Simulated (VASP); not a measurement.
Ga:

```
CELL_PARAMETERS angstrom
1.38300 -4.02650 0.00000
1.38300 4.02650 0.00000
-0.11745 0.00000 3.32993
ATOMIC_POSITIONS crystal
Ga 0.13100 0.86900 0.75000
Ga 0.86900 0.13100 0.25000
```

| Quantity | Value |
| --- | --- |
| Program | VASP 6.6.1 |
| Task | relaxation of cell and atoms |
| Functional | revPBE |
| Potentials or basis | VASP PAW PBE potentials, release 64 (Ga_d) |
| Cutoff | 600 eV |
| k mesh | 10 × 10 × 8 |
| Occupations | fermi-dirac, width 0.05 eV |
| Spin | no spin polarisation |

At the start: pressure 3.2 GPa; volume 18.54 Å³/atom.

Question: Where does the relaxation end?

Answer: Over 22 steps the energy falls by 21.1 meV/atom and the volume is 19.73 Å³/atom (+6.4 %); space group C2/c (No. 15, to 0.1 Å) before, Cmcm (No. 63, to 0.1 Å).

The path:
```tsv
step	energy change (eV)	largest force (eV/Å)	pressure (GPa)	volume (Å³)
1	0.0000	0.2107	3.21	37.09
2	-0.0268	0.1111	0.67	39.12
3	-0.0276	0.0830	-0.51	39.94
4	-0.0278	0.0969	-0.50	39.79
5	-0.0277	0.1071	-0.04	39.46
6	-0.0279	0.0894	-0.31	39.67
7	-0.0308	0.0655	-0.25	39.57
8	-0.0376	0.0165	0.01	39.29
9	-0.0288	0.2134	1.15	38.66
10	-0.0400	0.0529	0.22	39.14
11	-0.0399	0.1078	0.55	39.01
12	-0.0402	0.0756	0.38	39.07
13	-0.0410	0.0497	0.11	39.42
14	-0.0414	0.0631	0.24	39.29
15	-0.0420	0.0190	-0.18	39.56
16	-0.0420	0.0287	-0.07	39.55
17	-0.0421	0.0033	-0.10	39.46
18	-0.0422	0.0086	-0.01	39.39
19	-0.0422	0.0037	0.05	39.40
20	-0.0422	0.0105	0.06	39.45
21	-0.0422	0.0103	0.00	39.46
22	-0.0422	0.0032	0.00	39.45
```

Final structure:
```xyz
2
Lattice="1.4634 -4.1457 0.0268 1.4634 4.1457 0.0268 -0.0606 0.0000 3.2504" Properties=species:S:1:pos:R:3 pbc="T T T"
Ga    1.4180    3.0235    2.4646
Ga    1.4483   -3.0235    0.8394
```

Caveat: the PAW data sets were made with another functional, which shifts forces and pressure a little.

Timing: the revPBE cell relaxation behind this (2 atoms in its input) needed 71 min (wall time) on one MPI rank of Intel Xeon 8259CL. The command was `mpirun -np 1 vasp_std > vasp.out`. The host was shared with other jobs.
